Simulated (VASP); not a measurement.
Set up this calculation in VASP 6.6.1, as the native input.

```
Task                   : single point
Functional             : PBE
Potentials or basis    : VASP PAW PBE potentials, release 64 (Ga_d, O)
Cutoff                 : 600 eV
k mesh                 : 8 × 4 × 2
Occupations            : gaussian, width 0.2 eV
Spin                   : no spin polarisation
Dipole correction      : no
Further INCAR settings : ALGO = Normal; EDIFF = 1e-06; NBANDS = 69
```

The structure of Ga4O lies in POSCAR:

```
Ga4O
1.0
    0.0000000000      0.0000000000      2.7939179410
    6.1166620867      0.0000000000      0.0000000000
    0.0000000000     10.5943695069      0.0000000000
Ga O
8 2
Direct
    0.5000000000      0.7500600901      0.4166466366
    0.5000000000      0.2500600901      0.9166466366
    0.5000000000      0.0000000000      0.1667067268
    0.5000000000      0.5000000000      0.6667067268
    0.5000000000      0.2499399099      0.4166466366
    0.5000000000      0.7499399099      0.9166466366
    0.5000000000      0.5000000000      0.1666666667
    0.5000000000      0.0000000000      0.6666666667
    0.0000000000      1.0000000000      0.3333333333
    0.0000000000      0.5000000000      0.8333333333
```

These files were run (other wordings do the same):

INCAR

```
SYSTEM = Ga4O
  PREC = Accurate
  ENCUT = 600
  EDIFF = 1E-6
  ISMEAR = 0
  SIGMA = 0.2
  LREAL = .FALSE.
  LASPH = .TRUE.
  NELM = 120
  ALGO = Normal
  ISIF = 2
  LWAVE = .FALSE.
  LCHARG = .FALSE.
  GGA = PE
  NBANDS = 69
  GGA_COMPAT = .FALSE.
```

KPOINTS

```
Automatic mesh
0
G
  8 4 2
  0 0 0
```

Potentials or basis: VASP PAW PBE potentials, release 64 (Ga_d, O).

Run with:

```bash
$ cat potpaw_PBE.64/Ga_d/POTCAR potpaw_PBE.64/O/POTCAR > POTCAR
$ mpirun -np 1 vasp_std > vasp.out
```

It gave:

| Item | Value |
| --- | --- |
| Pressure | 0.3 GPa |
| Largest force | 0.115 eV/Å |
| Band gap on the k mesh | zero (bands 58 and 59 overlap by 1.09 eV) |

Wall time 11 min on 1 thread of Oxide Virtual Turin-like Processor, on a shared host, peak memory 0.49 GiB.
